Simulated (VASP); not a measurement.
# Sn in VASP: notebook

Runs on Sn. Level: PBEsol. Tasks: single point.

Program: VASP 6.6.1. These are calculated values, not measurements. Logs are shortened: lines on timing, memory, paths and dates and some standing lists are left out, and cuts for length are marked.

## 1. The cell of the first run

It takes space group I4/mmm (No. 139, tetragonal). Conventional cell: a = 3.462 Å, b = 3.462 Å, c = 4.142 Å, α = 90.00°, β = 90.00°, γ = 90.00°. Sn (site symmetry 4/mmm) has 14 Sn at 3.21 to 4.14 Å within 4.2 Å.

## 2. Single point, PBEsol (24.82 Å³/atom)

The input, INCAR:

```
ALGO = Normal
EDIFF = 1E-6
ENCUT = 520
GGA = PS
ISIF = 2
ISMEAR = 0
LASPH = True
LCHARG = False
LREAL = False
LWAVE = False
NBANDS = 13
NELM = 100
PREC = Accurate
SIGMA = 0.1
```

The input, KPOINTS:

```
k-points
0
Gamma
  16 16 16
```

The input, POSCAR:

```
Sn
1.0
   -1.7309360216      1.7309360216      2.0709804568
    1.7309360216     -1.7309360216      2.0709804568
    1.7309360216      1.7309360216     -2.0709804568
Sn
1
Direct
    0.0000000000      0.0000000000      0.0000000000
```

Potentials or basis: VASP PAW PBE potentials, release 64 (Sn_d).

Started as:

```sh
$ cat potpaw_PBE.64/Sn_d/POTCAR > POTCAR
$ mpirun -np 1 vasp_std > vasp.out
```

OUTCAR:

```text
EDIFF = 1E-6
   ENCUT = 520
   GGA = PS
   ISIF = 2
   ISMEAR = 0
   LASPH = True
   LREAL = False
   NELM = 100
   PREC = Accurate

 ion  position               nearest neighbor table
   1  0.000  0.000  0.000-

  LATTYP: Found a body centered tetragonal cell.
 ALAT       =     3.4618720432
 C/A-ratio  =     1.1964511865

  Lattice vectors:

 A1 = (  -1.7309360216,   1.7309360216,   2.0709804568)
 A2 = (   1.7309360216,  -1.7309360216,   2.0709804568)
 A3 = (   1.7309360216,   1.7309360216,  -2.0709804568)

Analysis of symmetry for initial positions (statically):
=====================================================================
 Subroutine PRICEL returns:
 Original cell was already a primitive cell.

 Routine SETGRP: Setting up the symmetry group for a
 body centered tetragonal supercell.

 Subroutine GETGRP returns: Found 16 space group operations
 (whereof 16 operations were pure point group operations)
 out of a pool of 16 trial point group operations.

The static configuration has the point symmetry D_4h.

Analysis of symmetry for dynamics (positions and initial velocities):
=====================================================================
 Subroutine PRICEL returns:
 Original cell was already a primitive cell.

 Routine SETGRP: Setting up the symmetry group for a
 body centered tetragonal supercell.

 Subroutine GETGRP returns: Found 16 space group operations
 (whereof 16 operations were pure point group operations)
 out of a pool of 16 trial point group operations.

The dynamic configuration has the point symmetry D_4h.

 Subroutine INISYM returns: Found 16 space group operations
 (whereof 16 operations are pure point group operations),
 and found     1 'primitive' translations

----------------------------------------------------------------------------------------

                                     Primitive cell

  volume of cell :      24.8198

  direct lattice vectors                    reciprocal lattice vectors
    -1.730936022  1.730936022  2.070980457     0.000000000  0.288861052  0.241431540
     1.730936022 -1.730936022  2.070980457     0.288861052  0.000000000  0.241431540
     1.730936022  1.730936022 -2.070980457     0.288861052  0.288861052  0.000000000

  length of vectors
     3.206437131  3.206437131  3.206437131     0.376470312  0.376470312  0.408511217

  position of ions in fractional coordinates (direct lattice)
     0.000000000  0.000000000  0.000000000

  ion indices of the primitive-cell ions
   primitive index   ion index
                 1           1

----------------------------------------------------------------------------------------

 KPOINTS: k-points

Automatic generation of k-mesh.
 Grid dimensions read from file:
 generate k-points for:   16   16   16

 Generating k-lattice:

  Cartesian coordinates                     Fractional coordinates (reciprocal lattice)
     0.000000000  0.018053816  0.015089471     0.062500000 -0.000000000  0.000000000
     0.018053816  0.000000000  0.015089471    -0.000000000  0.062500000  0.000000000
     0.018053816  0.018053816  0.000000000     0.000000000  0.000000000  0.062500000

  Length of vectors
     0.023529394  0.023529394  0.025531951

  Shift w.r.t. Gamma in fractional coordinates (k-lattice)
     0.000000000  0.000000000  0.000000000

 Subroutine IBZKPT returns following result:
 ===========================================

 Found    349 irreducible k-points:

 Following reciprocal coordinates:
            Coordinates               Weight
  0.000000  0.000000  0.000000      1.000000
  0.062500  0.000000  0.000000      8.000000
  0.125000  0.000000  0.000000      8.000000
  0.187500 -0.000000  0.000000      8.000000
  0.250000  0.000000  0.000000      8.000000
  0.312500  0.000000 -0.000000      8.000000
[... 16 lines left out ...]
 -0.125000  0.062500  0.000000     16.000000
 -0.062500  0.062500  0.000000      4.000000
 [... further k-points ...]
   k-points           NKPTS =    349   k-points in BZ     NKDIM =    349   number of bands    NBANDS=     13
   number of dos      NEDOS =    301   number of ions     NIONS =      1
   total plane-waves  NPLWV =  13824
   dimension x,y,z NGX =    24 NGY =   24 NGZ =   24
   dimension x,y,z NGXF=    48 NGYF=   48 NGZF=   48
   ions per type =               1
   NGX,Y,Z   is equivalent  to a cutoff of  12.44, 12.44, 12.44 a.u.
   NGXF,Y,Z  is equivalent  to a cutoff of  24.89, 24.89, 24.89 a.u.
 SYSTEM =  unknown system
   PREC   = accura    normal or accurate (medium, high low for compatibility)
   ISTART =      0    job   : 0-new  1-cont  2-samecut
   ICHARG =      2    charge: 1-file 2-atom 10-const
   ISPIN  =      1    spin polarized calculation?
   LNONCOLLINEAR =      F non collinear calculations
   LSORBIT =      F    spin-orbit coupling
   LASPH  =      T    aspherical Exc in radial PAW
   ENCUT  =  520.0 eV  38.22 Ry    6.18 a.u.   5.96  5.96  5.96*2*pi/ulx,y,z
   NELM   =    100;   NELMIN=  2; NELMDL= -5     # of ELM steps
   EDIFF  = 0.1E-05   stopping-criterion for ELM
   LREAL  =      F    real-space projection
   EDIFFG = 0.1E-04   stopping-criterion for IOM
   NSW    =      0    number of steps for IOM
   IBRION =     -1    ionic relax: 0-MD 1-quasi-New 2-CG
   NFREE  =      0    steps in history (QN), initial steepest desc. (CG)
   ISIF   =      2    stress and relaxation
   ISYM   =      2    0-nonsym 1-usesym 2-fastsym
   POTIM  = 0.5000    time-step for ionic-motion
   TEBEG  =    0.0;   TEEND  =   0.0 temperature during run
   PSTRESS=    0.0 pullay stress
   NELECT =      14.0000    total number of electrons
   NUPDOWN=      -1.0000    fix difference up-down
   EMIN   =  10.00;   EMAX   =-10.00  energy-range for DOS
   EFERMI =   0.00;   METHOD = LEGACY
   ISMEAR =     0;   SIGMA  =   0.10  broadening in eV -4-tet -1-fermi 0-gaus
   EFERMI_NEDOS =   21; number of points for ismear=-14 and -15
   IALGO  =     38    algorithm
   IMIX   =      4    mixing-type and parameters
     AMIX     =   0.40;   BMIX     =  1.00
     AMIX_MAG =   1.60;   BMIX_MAG =  1.00
  volume/ion in A,a.u.               =      24.82       167.49
  Fermi-wavevector in a.u.,A,eV,Ry     =   1.352648  2.556134 24.893994  1.829657
  Thomas-Fermi vector in A             =   2.479969
   LORBIT       =      0    0 simple, 1 ext, 2 COOP (PROOUT), +10 PAW based schemes
   GGA     = PS    functional components
   LHFCALC =     F    Hartree Fock is set to
   AEXX    =    0.0000 exact exchange contribution
   IVDW    =     0    specifies the selected vdW correction
   LEPSILON=     F    determine dielectric tensor
   LRPA    =     F    only Hartree local field effects (RPA)
 non-spin polarized calculation
 Gauss-broadening in eV      SIGMA  =   0.10
  energy-cutoff  :      520.00
  volume of cell :       24.82
 maximum number of plane-waves:       696
   NGX = 11   NGY = 11   NGZ = 11

 number of electron      13.9999996 magnetization

 Free energy of the ion-electron system (eV)
  ---------------------------------------------------
  ext. energy  EPLUGINS =         0.00000000
  ---------------------------------------------------
  free energy    TOTEN  =        -4.22077835 eV

  energy without entropy =       -4.21890236  energy(sigma->0) =       -4.21984036

 E-fermi :   9.1095     XC(G=0): -10.9366

 val. band max:        9.1061715353   @ k =   0.2500   0.2500   0.1875
 cond. band min:       9.1188864700   @ k =  -0.2500  -0.3750   0.0625
 fundamental gap:      0.0127149347
 Fermi energy:         9.1095045743

 k-point     1 :       0.0000    0.0000    0.0000
  band No.  band energies     occupation
      1     -12.4240      2.00000
      2     -12.4240      2.00000
      3     -12.3604      2.00000
      4     -12.3063      2.00000
      5     -12.2272      2.00000
      6      -2.7211      2.00000
      7      17.4501      0.00000
      8      17.8150      0.00000
      9      17.8150      0.00000
     10      20.1790      0.00000
     11      21.6637      0.00000
     12      21.6637      0.00000
     13      22.2669      0.00000

 k-point     2 :       0.0625    0.0000    0.0000
  band No.  band energies     occupation
      1     -12.4207      2.00000
      2     -12.4194      2.00000
      3     -12.3580      2.00000
      4     -12.3063      2.00000
      5     -12.2291      2.00000
      6      -2.6332      2.00000
      7      16.6341      0.00000
      8      17.5290      0.00000
      9      17.5382      0.00000
     10      19.7972      0.00000
     11      21.9093      0.00000
     12      22.1217      0.00000
     13      22.5642      0.00000

 k-point     3 :       0.1250    0.0000    0.0000
  band No.  band energies     occupation
      1     -12.4121      2.00000
      2     -12.4118      2.00000
      3     -12.3455      2.00000
      4     -12.3062      2.00000
      5     -12.2340      2.00000
      6      -2.3688      2.00000
      7      14.6309      0.00000
      8      16.8836      0.00000
      9      17.2794      0.00000
     10      19.5782      0.00000
     11      21.5056      0.00000
     12      21.7423      0.00000
     13      22.6835      0.00000

 k-point     4 :       0.1875   -0.0000    0.0000
  band No.  band energies     occupation
      1     -12.4116      2.00000
      2     -12.4018      2.00000
      3     -12.3152      2.00000
      4     -12.3062      2.00000
      5     -12.2391      2.00000
      6      -1.9268      2.00000
      7      12.4553      0.00000
      8      16.1479      0.00000
      9      16.9452      0.00000
     10      19.5159      0.00000
     11      20.7250      0.00000
     12      21.0154      0.00000
     13      23.3289      0.00000

 k-point     5 :       0.2500    0.0000    0.0000
  band No.  band energies     occupation
      1     -12.4182      2.00000
      2     -12.3945      2.00000
      3     -12.3066      2.00000
      4     -12.2723      2.00000
      5     -12.2405      2.00000
      6      -1.3066      2.00000
      7      10.3379      0.00000
      8      15.4531      0.00000
      9      16.5918      0.00000
     10      19.4606      0.00000
     11      20.0518      0.00000
     12      20.5252      0.00000
     13      24.1150      0.00000
[... 257 lines left out ...]
 k-point    22 :      -0.1875    0.0625   -0.0000
  band No.  band energies     occupation
      1     -12.4217      2.00000
      2     -12.3959      2.00000
      3     -12.3326      2.00000
      4     -12.2988      2.00000
      5     -12.2347      2.00000
      6      -2.0563      2.00000
      7      13.3752      0.00000
      8      16.0841      0.00000
      9      16.7285      0.00000
     10      19.3991      0.00000
     11      20.2259      0.00000
     12      21.9044      0.00000
     13      22.7745      0.00000

 k-point    23 :      -0.1250    0.0625    0.0000
  band No.  band energies     occupation
      1     -12.4272      2.00000
      2     -12.4011      2.00000
      3     -12.3550      2.00000
      4     -12.3001      2.00000
      5     -12.2312      2.00000
      6      -2.4255      2.00000
      7      15.4818      0.00000
      8      16.7226      0.00000
      9      17.1510      0.00000
     10      19.4420      0.00000
     11      20.6281      0.00000
     12      22.3548      0.00000
     13      22.6441      0.00000

 k-point    24 :      -0.0625    0.0625    0.0000
  band No.  band energies     occupation
      1     -12.4276      2.00000
      2     -12.4129      2.00000
      3     -12.3600      2.00000
      4     -12.3029      2.00000
      5     -12.2286      2.00000
      6      -2.6174      2.00000
      7      16.9157      0.00000
      8      17.3477      0.00000
      9      17.3654      0.00000
     10      19.5369      0.00000
     11      21.5155      0.00000
     12      22.3308      0.00000
     13      22.4831      0.00000

 [... further k-points ...]

------------------------ aborting loop because EDIFF is reached ----------------------------------------

  FORCE on cell =-STRESS in cart. coord.  units (eV):
  Direction    XX          YY          ZZ          XY          YZ          ZX
  --------------------------------------------------------------------------------------
  -------------------------------------------------------------------------------------
  Total        0.5889404      0.5889404      0.5896873      0.0000000      0.0000000      0.0000000
  in kB       38.0175284     38.0175284     38.0657434      0.0000000      0.0000000      0.0000000
  external PRESSURE =      38.0336001 kB  Pullay stress =       0.0000000 kB

 VOLUME and BASIS-vectors are now :
 -----------------------------------------------------------------------------
  energy-cutoff  :      520.00
  volume of cell :       24.82
      direct lattice vectors                 reciprocal lattice vectors
    -1.730936022  1.730936022  2.070980457     0.000000000  0.288861052  0.241431540
     1.730936022 -1.730936022  2.070980457     0.288861052  0.000000000  0.241431540
     1.730936022  1.730936022 -2.070980457     0.288861052  0.288861052  0.000000000

 POSITION                                       TOTAL-FORCE (eV/Angst)
 -----------------------------------------------------------------------------------
      0.00000      0.00000      0.00000         0.000000      0.000000      0.000000
 -----------------------------------------------------------------------------------
    total drift:                               -0.000000      0.000000     -0.000000

  FREE ENERGIE OF THE ION-ELECTRON SYSTEM (eV)
  ---------------------------------------------------
  free  energy   TOTEN  =        -4.2207783490 eV

  energy  without entropy=       -4.2189023641  energy(sigma->0) =       -4.21984036
```

It took 45 s on 1 thread of Intel Xeon Platinum 8259CL at 2.50GHz (Skylake/Cascade Lake), shared host; peak memory 0.22 GiB.

What came out:

| Property | Result |
| --- | --- |
| Free energy | -4.2208 eV |
| Pressure | 3.8 GPa |
| Band gap on the k mesh | zero (bands 7 and 8 overlap by 10.91 eV) |

Caveat: the cell stands under pressure; the PAW data sets were made with another functional, which shifts forces and pressure a little; spin-orbit coupling is left out, which moves the levels of the heavy elements.

## 3. Single point, PBEsol (25.61 Å³/atom)

This run uses another cell than the first one, of 25.61 Å³/atom.

The input, INCAR:

```
SYSTEM = Sn
PREC = Accurate ; ENCUT = 520
EDIFF = 1E-7 ; ISMEAR = 0
SIGMA = 0.1 ; LREAL = .FALSE.
LASPH = .TRUE. ; NELM = 80
ALGO = Fast ; ISIF = 2
LWAVE = .FALSE. ; LCHARG = .TRUE.
GGA = PS ; LELF = .TRUE.
LVHAR = .TRUE. ; NBANDS = 13
```

The input, KPOINTS:

```
Automatic mesh
0
G
  16 16 16
  0 0 0
```

The input, POSCAR:

```
Sn
1.0
   -1.7433086041      1.7433115882      2.1068451774
    1.7433086041     -1.7433115882      2.1068451774
    1.7433086041      1.7433115882     -2.1068451774
Sn
1
Direct
    0.0000000000      0.0000000000      0.0000000000
```

Potentials or basis: VASP PAW PBE potentials, release 64 (Sn_d).

Started as:

```sh
$ cat potpaw_PBE.64/Sn_d/POTCAR > POTCAR
$ mpirun -np 1 vasp_std > vasp.out
```

Wall time 69 s (1 thread of Intel Xeon Platinum 8259CL at 2.50GHz (Skylake/Cascade Lake), shared host); peak memory 0.22 GiB.

The run converged. Its results:

| Quantity | Value |
| --- | --- |
| Free energy | -4.2345 eV |
| Pressure | 1.7 GPa |
| Band gap on the k mesh | zero (bands 7 and 8 overlap by 10.52 eV) |

Levels at points of the mesh, in eV from the Fermi level:
```
           k point  band 3  band 4  band 5  band 6  band 7  band 8  band 9  band 10  band 11  band 12
(0.00, 0.00, 0.00)  -21.43  -21.39  -21.32  -11.57    8.08    8.41    8.41    11.01    12.32    12.32
(0.50, 0.00, 0.00)  -21.40  -21.30  -21.25   -6.81   -4.90    4.87    6.59     9.52     9.70    11.48
(0.50, 0.50, 0.00)  -21.30  -21.29  -21.22   -5.61   -4.32    2.56    3.54     6.60     6.74    18.96
(0.50, 0.50, 0.50)  -21.28  -21.24  -21.24   -3.19   -2.67    0.80    0.80     4.17     4.85    19.14
```

Caveat: the PAW data sets were made with another functional, which shifts forces and pressure a little; spin-orbit coupling is left out, which moves the levels of the heavy elements.

[end of part 1 of 2]

The gap in the log of VASP goes by the Fermi energy; the results here count the filled bands.